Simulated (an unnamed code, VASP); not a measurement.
# TiAl in VASP and in the unnamed code

```xyz
2
Lattice="2.8108 0.0000 0.0000 0.0000 2.8108 0.0000 0.0000 0.0000 4.0664" Properties=species:S:1:pos:R:3 pbc="T T T"
Ti    1.4054    1.4054    2.0332
Al    0.0000    0.0000    0.0000
```

Alike in both runs: task relaxation of cell and atoms; functional LDA; k mesh 12 × 12 × 10; occupations gaussian, width 0.1 eV; no spin polarisation.

|  | VASP | unnamed code |
| --- | --- | --- |
| version | VASP 6.6.1 | unnamed code |
| potentials or method | VASP PAW LDA potentials, release 64 (Ti_sv, Al) | scalar-relativistic, plane waves, PAW |
| plane-wave cutoff (eV) | 600 | 420 |
| valence electrons in the cell | 15 | 15 |

|  | VASP | unnamed code | unnamed code less VASP |
| --- | --- | --- | --- |
| gap on the k mesh at the Fermi level, each at its own relaxed structure (eV) | none | none | - |
| relaxed volume (Å³/atom) | 15.31 | 15.29 | -0.017 |
| relaxed length of the cell vector where the two differ most in proportion (Å) | 3.996 | 3.993 | -0.0028 |

The unnamed code warns that its potentials were made for another functional, while VASP's fit it. LDA's correlation is that of Perdew and Zunger in VASP and of Perdew and Wang (1992) in the unnamed code. A gap of «none» marks a metal or a gap that the smearing closes.

How long it took:

|  | VASP | unnamed code |
| --- | --- | --- |
| wall time | not given | 3.4 s |
| run on | 1 core | 4 threads |
| processor | Intel Xeon 6975P-C (Granite Rapids) | Intel Xeon 6975P-C (Granite Rapids) |
| launch command | `mpirun -np 1 vasp_std > vasp.out` | `dft run input.yaml --threads 4 --pin off --max-ram 10240MiB --backend cpu --events-out ev --progress --plain --runs-dir out` |

Each time is that of a single run on a shared host, so it is rough. The unnamed code's time covers its whole relaxation, of 5 steps. The unnamed code was a development build. These times show the scale of the cost.
